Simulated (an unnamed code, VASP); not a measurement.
**ScAl3 in VASP and in the unnamed code**

File INCAR:

```
SYSTEM = ScAl3
PREC     = Accurate       ! precision mode
ENCUT    = 520            ! plane-wave cutoff, eV
EDIFF    = 1E-7           ! SCF threshold, eV
ISMEAR   = 0              ! smearing method
SIGMA    = 0.1            ! smearing width, eV
LREAL    = .False.        ! projectors in reciprocal space
LASPH    = .True.         ! aspherical terms in the spheres
NELM     = 80             ! most SCF steps
ALGO     = Fast           ! electronic algorithm
ISIF     = 2              ! what is computed and relaxed
LWAVE    = .False.        ! write WAVECAR
LCHARG   = .True.         ! write CHGCAR
GGA      = PE             ! functional
LELF     = .True.         ! ELF
LVHAR    = .True.       
NBANDS   = 18             ! bands
```

Contents of KPOINTS:

```
Automatic mesh
0
Gamma
  10 10 10
  0 0 0
```

File POSCAR:

```
ScAl3
1.0
    4.0623804131      0.0000000000      0.0000000000
    0.0000000000      3.8666153565      0.0000000000
    0.0000000000      0.0000000000      4.1614279663
Sc Al
1 3
Direct
    0.0000000000      0.0000000000     -0.0027088706
    0.5000000000      0.0000000000      0.5051065586
    0.0000000000      0.5000000000      0.4893367916
    0.5000000000      0.5000000000      0.0082655204
```

Input for the unnamed code:

```yaml
crystal:
  lattice:
    - [4.0623804131, 0.0, 0.0]
    - [0.0, 3.8666153565, 0.0]
    - [0.0, 0.0, 4.1614279663]
  atoms:
    - { symbol: Sc, position: [0.0, 0.0, -0.0027088706] }
    - { symbol: Al, position: [0.5, 0.0, 0.5051065586] }
    - { symbol: Al, position: [0.0, 0.5, 0.4893367916] }
    - { symbol: Al, position: [0.5, 0.5, 0.0082655204] }
basis:
  ecutwfc: 420
kpoints:
  mp_grid: { grid: [10, 10, 10] }
hamiltonian:
  xc: pbe
scf:
  occupations: { method: gaussian, width: 0.1 }
output:
  forces: true
  stress: true
  eigenvalues: true
  populations: true
```

Alike in both runs: task single point; functional PBE; k mesh 10 × 10 × 10; occupations gaussian, width 0.1 eV; no spin polarisation.

|  | VASP | unnamed code |
| --- | --- | --- |
| version | VASP 6.6.1 | unnamed code |
| potentials or method | VASP PAW PBE potentials, release 64 (Sc_sv, Al) | scalar-relativistic, plane waves, PAW |
| plane-wave cutoff (eV) | 520 | 420 |
| valence electrons in the cell | 20 | 20 |

VASP gave:

- gap on the k mesh at the Fermi level (eV): none
- pressure (GPa): 6.0
- traceless stress, the component that is largest in VASP (GPa): 6.02
- rms of the force components (eV/Å): 0.110

Which values does the unnamed code return?

gap on the k mesh at the Fermi level (eV): none; pressure (GPa): 5.9; traceless stress, the component that is largest in VASP (GPa): 6.01; rms of the force components (eV/Å): 0.110.

Atom by atom the forces differ by 0.000 eV/Å (rms over components). A gap of «none» marks a metal or a gap that the smearing closes. The functional is the same, so the differences come from potentials, cutoffs and numerics.
